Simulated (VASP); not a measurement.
GeSe, 4 atoms in the cell. The cell holds a slab with vacuum, 4 atoms: a = 4.916 Å, b = 3.767 Å, c = 28.590 Å, α = 90.00°, β = 90.00°, γ = 90.00°.  This cell differs from its parent crystal: uniaxial x strain +4.0%.

- Program: VASP 6.6.1
- Task: single point
- Functional: PBE
- Potentials or basis: VASP PAW PBE potentials, release 64 (Ge_d, Se)
- Cutoff: 410 eV
- k mesh: 6 × 8 × 1
- Occupations: fermi-dirac, width 0.02 eV
- Spin: no spin polarisation
- Dipole correction: yes
- Further INCAR settings: ALGO = Normal; EDIFF = 1e-06; NBANDS = 28; NELMDL = -8

Potentials or basis: VASP PAW PBE potentials, release 64 (Ge_d, Se).

The run is started by

```console
$ cat potpaw_PBE.64/Ge_d/POTCAR potpaw_PBE.64/Se/POTCAR > POTCAR
$ mpirun -np 1 vasp_std > vasp.out
```

Hardware: 1 thread of Intel Xeon 8259CL, on a shared host.

Problem. Estimate the wall time of this run.

Solution. Wall time 10 min on 1 thread of Intel Xeon 8259CL, on a shared host, peak memory 0.54 GiB. Counts: scf iterations 24, k points 20.
